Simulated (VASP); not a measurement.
# AlFeNF5 (P1) in VASP: single point with PBE

Aim: the single point of AlFeNF5 with PBE.

Program: VASP 6.6.1. These are calculated values, not measurements. Logs are shortened: lines on timing, memory, paths and dates and some standing lists are left out, and cuts for length are marked.

**1. The cell of the first run**

The typed cell holds 8 atoms: a = 3.699 Å, b = 5.387 Å, c = 5.413 Å, α = 87.40°, β = 110.08°, γ = 70.27°.

**2. Single point, PBE, collinear spin, ferromagnetic start**

Input file INCAR:

```
SYSTEM = AlFeNF5
PREC = Accurate ; ENCUT = 520
EDIFF = 1E-6 ; ISMEAR = -1
SIGMA = 0.1 ; LREAL = .False.
LASPH = .True. ; NELM = 150
ALGO = Normal ; ISIF = 2
LWAVE = .False. ; LCHARG = .False.
ISPIN = 2 ; MAGMOM = 4 0 0 0 0 0 0 0
LORBIT = 11 ; LMAXMIX = 4
GGA = PE ; NBANDS = 40
```

Input file KPOINTS:

```
Automatic mesh
0
Gamma
  6 4 4
  0 0.5 0
```

Input file POSCAR:

```
AlFeNF5
1.0
   -0.0096230000      0.0060400000      3.6984880000
    3.8946460000     -3.2378350000      1.8339300000
    3.9133420000      3.2487000000     -1.8540260000
Fe Al F N
1 1 5 1
Direct
    0.0232820000      0.0016460000      0.0075770000
    0.9699900000      0.4897780000      0.5151600000
    0.0192680000      0.7322000000      0.7295770000
    0.0121260000      0.2577020000      0.2958890000
    0.4853580000      0.4839360000      0.4750950000
    0.6998080000      0.8034430000      0.2091250000
    0.2909190000      0.2306870000      0.7968620000
    0.5651210000      0.5832020000      0.9676590000
```

Potentials or basis: VASP PAW PBE potentials, release 64 (Fe, Al, F, N).

Started as:

```bash
> cat potpaw_PBE.64/Fe/POTCAR potpaw_PBE.64/Al/POTCAR potpaw_PBE.64/F/POTCAR potpaw_PBE.64/N/POTCAR > POTCAR
> mpirun -np 1 vasp_std > vasp.out
```

OUTCAR:

```text
SYSTEM = AlFeNF5
   PREC = Accurate
   ENCUT = 520
   EDIFF = 1E-6
   ISMEAR = -1
   LREAL = .False.
   LASPH = .True.
   NELM = 150
   ISIF = 2
   ISPIN = 2
   LORBIT = 11
   GGA = PE

 ion  position               nearest neighbor table
   1  0.023  0.002  0.008-   4 2.13   3 2.14   6 2.19   7 2.30   6 2.33   7 2.38
   2  0.970  0.490  0.515-   5 1.74   4 1.77   7 1.77   3 1.80   5 1.98   6 2.02
   3  0.019  0.732  0.730-   2 1.80   1 2.14
   4  0.012  0.258  0.296-   2 1.77   1 2.13
   5  0.485  0.484  0.475-   2 1.74   2 1.98
   6  0.700  0.803  0.209-   2 2.02   1 2.19   1 2.33
   7  0.291  0.231  0.797-   2 1.77   1 2.30   1 2.38
   8  0.565  0.583  0.968-

  LATTYP: Found a triclinic cell.
 ALAT       =    10.6658845711
 B/A-ratio  =     0.6087249340
 C/A-ratio  =     0.7320556836
 COS(alpha) =     0.0027847727
 COS(beta)  =     0.3676736300
 COS(gamma) =     0.9146704686

  Lattice vectors:

 A1 = (  -3.9127920000,  -9.7473150000,  -1.8549940000)
 A2 = (  -0.0090730000,  -6.4925750000,  -0.0105320000)
 A3 = (  -7.8079880000,  -0.0108650000,   0.0200960000)

Analysis of symmetry for initial positions (statically):
=====================================================================
 Subroutine PRICEL returns:
 Original cell was already a primitive cell.

 Routine SETGRP: Setting up the symmetry group for a
 triclinic supercell.

 Subroutine GETGRP returns: Found  1 space group operations
 (whereof  1 operations were pure point group operations)
 out of a pool of  2 trial point group operations.

The static configuration has the point symmetry C_1 .

Analysis of symmetry for dynamics (positions and initial velocities):
=====================================================================
 Subroutine PRICEL returns:
 Original cell was already a primitive cell.

 Routine SETGRP: Setting up the symmetry group for a
 triclinic supercell.

 Subroutine GETGRP returns: Found  1 space group operations
 (whereof  1 operations were pure point group operations)
 out of a pool of  2 trial point group operations.

The dynamic configuration has the point symmetry C_1 .

Analysis of structural, dynamic, and magnetic symmetry:
=====================================================================
 Subroutine PRICEL returns:
 Original cell was already a primitive cell.

 Routine SETGRP: Setting up the symmetry group for a
 triclinic supercell.

 Subroutine GETGRP returns: Found  1 space group operations
 (whereof  1 operations were pure point group operations)
 out of a pool of  2 trial point group operations.

The overall configuration has the point symmetry C_1 .

 Subroutine INISYM returns: Found  1 space group operations
 (whereof  1 operations are pure point group operations),
 and found     1 'primitive' translations

----------------------------------------------------------------------------------------

                                     Primitive cell

  volume of cell :      93.7444

  direct lattice vectors                    reciprocal lattice vectors
    -0.009623000  0.006040000  3.698488000     0.000481542  0.153583225  0.270131197
     3.894646000 -3.237835000  1.833930000     0.128290051 -0.154202322  0.000585622
     3.913342000  3.248700000 -1.854026000     0.127860100  0.153843285  0.000081434

  length of vectors
     3.698505451  5.386570541  5.413474827     0.310739284  0.200591715  0.200039917

  position of ions in fractional coordinates (direct lattice)
     0.023282000  0.001646000  0.007577000
     0.969990000  0.489778000  0.515160000
     0.019268000  0.732200000  0.729577000
     0.012126000  0.257702000  0.295889000
     0.485358000  0.483936000  0.475095000
     0.699808000  0.803443000  0.209125000
     0.290919000  0.230687000  0.796862000
     0.565121000  0.583202000  0.967659000

  ion indices of the primitive-cell ions
   primitive index   ion index
                 1           1
                 2           2
                 3           3
                 4           4
                 5           5
                 6           6
                 7           7
                 8           8

----------------------------------------------------------------------------------------

 KPOINTS: Automatic mesh

Automatic generation of k-mesh.
 Grid dimensions read from file:
 generate k-points for:    6    4    4

 Generating k-lattice:

  Cartesian coordinates                     Fractional coordinates (reciprocal lattice)
     0.000080257  0.025597204  0.045021866     0.166666667  0.000000000  0.000000000
     0.032072513 -0.038550581  0.000146406     0.000000000  0.250000000  0.000000000
     0.031965025  0.038460821  0.000020359    -0.000000000  0.000000000  0.250000000

  Length of vectors
     0.051789881  0.050147929  0.050009979

  Shift w.r.t. Gamma in fractional coordinates (k-lattice)
     0.000000000  0.500000000  0.000000000

 Subroutine IBZKPT returns following result:
 ===========================================

 Found     48 irreducible k-points:

 Following reciprocal coordinates:
            Coordinates               Weight
  0.000000  0.125000 -0.000000      2.000000
  0.166667  0.125000 -0.000000      2.000000
  0.333333  0.125000  0.000000      2.000000
  0.500000  0.125000  0.000000      2.000000
 -0.333333  0.125000 -0.000000      2.000000
 -0.166667  0.125000 -0.000000      2.000000
[... 16 lines left out ...]
 -0.333333  0.375000  0.250000      2.000000
 -0.166667  0.375000  0.250000      2.000000
 [... further k-points ...]
   k-points           NKPTS =     48   k-points in BZ     NKDIM =     48   number of bands    NBANDS=     40
   number of dos      NEDOS =    301   number of ions     NIONS =      8
   total plane-waves  NPLWV =  44800
   dimension x,y,z NGX =    28 NGY =   40 NGZ =   40
   dimension x,y,z NGXF=    56 NGYF=   80 NGZF=   80
   ions per type =               1   1   5   1
   NGX,Y,Z   is equivalent  to a cutoff of  12.59, 12.35, 12.28 a.u.
   NGXF,Y,Z  is equivalent  to a cutoff of  25.17, 24.69, 24.57 a.u.
 SYSTEM =  AlFeNF5
   PREC   = accura    normal or accurate (medium, high low for compatibility)
   ISTART =      0    job   : 0-new  1-cont  2-samecut
   ICHARG =      2    charge: 1-file 2-atom 10-const
   ISPIN  =      2    spin polarized calculation?
   LNONCOLLINEAR =      F non collinear calculations
   LSORBIT =      F    spin-orbit coupling
   LASPH  =      T    aspherical Exc in radial PAW
   ENCUT  =  520.0 eV  38.22 Ry    6.18 a.u.   6.88 10.02 10.07*2*pi/ulx,y,z
   NELM   =    150;   NELMIN=  2; NELMDL= -5     # of ELM steps
   EDIFF  = 0.1E-05   stopping-criterion for ELM
   LREAL  =      F    real-space projection
   EDIFFG = 0.1E-04   stopping-criterion for IOM
   NSW    =      0    number of steps for IOM
   IBRION =     -1    ionic relax: 0-MD 1-quasi-New 2-CG
   NFREE  =      0    steps in history (QN), initial steepest desc. (CG)
   ISIF   =      2    stress and relaxation
   ISYM   =      2    0-nonsym 1-usesym 2-fastsym
   POTIM  = 0.5000    time-step for ionic-motion
   TEBEG  =    0.0;   TEEND  =   0.0 temperature during run
   PSTRESS=    0.0 pullay stress
   NELECT =      51.0000    total number of electrons
   NUPDOWN=      -1.0000    fix difference up-down
   EMIN   =  10.00;   EMAX   =-10.00  energy-range for DOS
   EFERMI =   0.00;   METHOD = LEGACY
   ISMEAR =    -1;   SIGMA  =   0.10  broadening in eV -4-tet -1-fermi 0-gaus
   EFERMI_NEDOS =   21; number of points for ismear=-14 and -15
   IALGO  =     38    algorithm
   IMIX   =      4    mixing-type and parameters
     AMIX     =   0.40;   BMIX     =  1.00
     AMIX_MAG =   1.60;   BMIX_MAG =  1.00
  volume/ion in A,a.u.               =      11.72        79.08
  Fermi-wavevector in a.u.,A,eV,Ry     =   1.336441  2.525507 24.301015  1.786074
  Thomas-Fermi vector in A             =   2.465067
   LORBIT       =     11    0 simple, 1 ext, 2 COOP (PROOUT), +10 PAW based schemes
   GGA     = PE    functional components
   LHFCALC =     F    Hartree Fock is set to
   AEXX    =    0.0000 exact exchange contribution
   IVDW    =     0    specifies the selected vdW correction
   LEPSILON=     F    determine dielectric tensor
   LRPA    =     F    only Hartree local field effects (RPA)
 spin polarized calculation
  energy-cutoff  :      520.00
  volume of cell :       93.74
 maximum number of plane-waves:      2539
   NGX = 13   NGY = 19   NGZ = 21

 number of electron      50.9999998 magnetization       2.9677736

 Free energy of the ion-electron system (eV)
  ---------------------------------------------------
  ext. energy  EPLUGINS =         0.00000000
  ---------------------------------------------------
  free energy    TOTEN  =       -40.45645991 eV

  energy without entropy =      -40.35737183  energy(sigma->0) =      -40.40691587

 E-fermi :   3.0693     XC(G=0):  -9.7407

 val. band max:        2.9194630669   @ k =   0.3333   0.3750   0.5000
 cond. band min:       3.1889661110   @ k =   0.1667   0.1250   0.5000
 fundamental gap:      0.2695030441
 Fermi energy:         3.0692961446

 spin component 1

 k-point     1 :       0.0000    0.1250   -0.0000
  band No.  band energies     occupation
      1     -22.7115      1.00000
      2     -22.0354      1.00000
      3     -21.8862      1.00000
      4     -21.5408      1.00000
      5     -21.1227      1.00000
      6      -9.8815      1.00000
[... 29 lines left out ...]
     36      14.2373      0.00000
     37      14.5894      0.00000

 k-point     2 :       0.1667    0.1250   -0.0000
  band No.  band energies     occupation
      1     -22.6508      1.00000
      2     -22.0402      1.00000
      3     -21.8619      1.00000
      4     -21.5678      1.00000
      5     -21.1495      1.00000
      6      -9.8760      1.00000
[... 872 lines left out ...]
 k-point    24 :      -0.1667    0.3750    0.2500
  band No.  band energies     occupation
      1     -22.5789      1.00000
      2     -22.0617      1.00000
      3     -21.9341      1.00000
      4     -21.5473      1.00000
      5     -21.1613      1.00000
      6      -9.8807      1.00000
[... 29 lines left out ...]
     36      14.0029      0.00000
     37      14.4115      0.00000

 [... further k-points ...]

 spin component 2

 k-point     1 :       0.0000    0.1250   -0.0000
  band No.  band energies     occupation
      1     -22.7294      1.00000
      2     -22.0473      1.00000
      3     -21.9072      1.00000
      4     -21.5141      1.00000
      5     -21.1251      1.00000
      6     -10.7894      1.00000
[... 29 lines left out ...]
     36      14.5690      0.00000
     37      15.1751      0.00000

 k-point     2 :       0.1667    0.1250   -0.0000
  band No.  band energies     occupation
      1     -22.6677      1.00000
      2     -22.0574      1.00000
      3     -21.8803      1.00000
      4     -21.5395      1.00000
      5     -21.1517      1.00000
      6     -10.7873      1.00000
[... 872 lines left out ...]
 k-point    24 :      -0.1667    0.3750    0.2500
  band No.  band energies     occupation
      1     -22.5995      1.00000
      2     -22.0745      1.00000
      3     -21.9477      1.00000
      4     -21.5245      1.00000
      5     -21.1634      1.00000
      6     -10.7952      1.00000
[... 29 lines left out ...]
     36      14.0855      0.00000
     37      14.6037      0.00000

 [... further k-points ...]

 [bands above 37 left out]

------------------------ aborting loop because EDIFF is reached ----------------------------------------

  FORCE on cell =-STRESS in cart. coord.  units (eV):
  Direction    XX          YY          ZZ          XY          YZ          ZX
  --------------------------------------------------------------------------------------
  -------------------------------------------------------------------------------------
  Total        3.2023954      2.1863647      0.5831984      3.8369914      0.9242064      3.6723212
  in kB       54.7318477     37.3669601      9.9673904     65.5776701     15.7955277     62.7633069
  external PRESSURE =      34.0220661 kB  Pullay stress =       0.0000000 kB

 VOLUME and BASIS-vectors are now :
 -----------------------------------------------------------------------------
  energy-cutoff  :      520.00
  volume of cell :       93.74
      direct lattice vectors                 reciprocal lattice vectors
    -0.009623000  0.006040000  3.698488000     0.000481542  0.153583225  0.270131197
     3.894646000 -3.237835000  1.833930000     0.128290051 -0.154202322  0.000585622
     3.913342000  3.248700000 -1.854026000     0.127860100  0.153843285  0.000081434

 POSITION                                       TOTAL-FORCE (eV/Angst)
 -----------------------------------------------------------------------------------
      0.03584      0.01943      0.07508         0.003698      0.266893      0.077071
      3.91417      0.09364      3.53059        -0.392628     -0.577416      1.040746
      5.70656     -0.00045      0.06141        -0.664771     -1.505513     -0.476429
      2.16146      0.12693     -0.03113        -1.146736      0.591408      0.357854
      3.73930     -0.02053      1.80176         0.658417     -0.152965     -0.782353
      3.94077     -1.91780      3.67397         1.874847      0.916250      1.406736
      4.01404      1.84360      0.02162        -0.319185      1.102955     -0.326470
      6.05271      1.25874      1.36558        -0.013643     -0.641612     -1.297154
 -----------------------------------------------------------------------------------
    total drift:                                0.001354      0.000934     -0.000856

  FREE ENERGIE OF THE ION-ELECTRON SYSTEM (eV)
  ---------------------------------------------------
  free  energy   TOTEN  =       -40.4564599084 eV

  energy  without entropy=      -40.3573718306  energy(sigma->0) =      -40.40691587

 total charge

# of ion       s       p       d       tot
------------------------------------------
    1        0.166   0.180   6.067   6.414
    2        0.281   0.368   0.000   0.649
    3        1.745   4.358   0.000   6.103
    4        1.737   4.396   0.000   6.133
    5        1.735   4.439   0.000   6.174
    6        1.746   4.323   0.000   6.069
    7        1.736   4.395   0.000   6.130
    8        1.403   1.940   0.000   3.343
--------------------------------------------------
tot         10.549  24.399   6.067  41.015

 magnetization (x)

# of ion       s       p       d       tot
------------------------------------------
    1        0.012   0.010   3.513   3.536
    2        0.002   0.001   0.000   0.003
    3       -0.000  -0.006   0.000  -0.006
    4       -0.000  -0.004   0.000  -0.004
    5        0.000   0.002   0.000   0.002
    6       -0.002  -0.016   0.000  -0.018
    7        0.002   0.017   0.000   0.019
    8       -0.010  -0.453   0.000  -0.463
--------------------------------------------------
tot          0.005  -0.449   3.513   3.069
```

It took 18 min on 1 thread of Intel Xeon Platinum 8259CL at 2.50GHz (Skylake/Cascade Lake), shared host; peak memory 0.42 GiB.

What came out:

```
Free energy                                           : -40.4565 eV
Pressure                                              : 3.4 GPa
Largest force                                         : 2.517 eV/Å
Band gap on the k mesh                                : 0.27 eV
Net moment                                            : 2.97 μB per cell
Site moments                                          : Fe +3.54; Al +0.00; F -0.01, -0.00, +0.00, -0.02, +0.02; N -0.46 μB
Valence electrons inside the program's atomic spheres : Fe 6.41; Al 0.65; F 6.10, 6.13, 6.17, 6.07 (each value once); N 3.34
```

Forces in eV/Å, atoms in the order of the input:
```
Fe   0.004  0.267  0.077
Al  -0.393 -0.577  1.041
F   -0.665 -1.506 -0.476
F   -1.147  0.591  0.358
F    0.658 -0.153 -0.782
F    1.875  0.916  1.407
F   -0.319  1.103 -0.326
N   -0.014 -0.642 -1.297
```

Levels at points of the mesh, in eV from the valence-band top:
Spin up:
| k point | band 24 | band 25 | band 26 | band 27 | band 28 | band 29 | band 30 | band 31 |
| --- | --- | --- | --- | --- | --- | --- | --- | --- |
| (0.00, 0.12, 0.00) | -2.55 | -2.23 | -2.15 | -0.22 | 0.95 | 1.25 | 2.26 | 6.75 |
Spin down:
```tsv
k point	band 22	band 23	band 24	band 25	band 26	band 27
(0.00, 0.12, 0.00)	-1.18	-0.43	-0.06	0.35	0.59	0.82
```

Caveat: the cell stands under pressure; a shifted mesh leaves out Γ, where band edges can lie; a cell with one magnetic atom can't hold antiferromagnetic order, which such compounds often take; forces of over 1 eV/Å act on the atoms, so gaps and moduli don't describe the material at rest. A k mesh can miss the band edges.
